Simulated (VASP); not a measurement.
A run of VASP 6.6.1 is set up as follows.

Contents of INCAR:

```
ALGO     = Fast           # electronic algorithm
EDIFF    = 1E-6           # SCF threshold, eV
ENCUT    = 520            # plane-wave cutoff, eV
GGA      = PE             # functional
ISIF     = 2              # what is computed and relaxed
ISMEAR   = 0              # smearing method
LASPH    = True           # aspherical terms in the spheres
LCHARG   = False          # write CHGCAR
LREAL    = False          # projectors in reciprocal space
LWAVE    = False          # write WAVECAR
NBANDS   = 20             # bands
NELM     = 80             # most SCF steps
PREC     = Accurate       # precision mode
SIGMA    = 0.05           # smearing width, eV
```

The input KPOINTS:

```
k-points
0
Gamma
  10 10 10
```

File POSCAR:

```
TaBi
1.0
    0.0000000000      3.2304824722      3.2304824722
    3.2304824722      0.0000000000      3.2304824722
    3.2304824722      3.2304824722      0.0000000000
Ta Bi
1 1
Direct
    0.0000000000      0.0000000000      0.0000000000
    0.2623820514      0.2623820514      0.2376179486
```

Potentials or basis: VASP PAW PBE potentials, release 64 (Ta_pv, Bi_d).

Launch:

```sh
$ cat potpaw_PBE.64/Ta_pv/POTCAR potpaw_PBE.64/Bi_d/POTCAR > POTCAR
$ mpirun -np 1 vasp_std > vasp.out
```

(1) Estimate the pressure.

(2) What does it give for the largest force?

## Answers

(1) 0.1 GPa.

(2) 0.595 eV/Å.

Caveat: the cell differs from its parent crystal (atom 2 (Bi) moved 0.08 Å along z).

Timing: the PBE single point behind this (2 atoms in its input) took 7 min of wall time on one MPI rank of AMD EPYC 7R43 (Zen 3). The host was shared with other jobs.
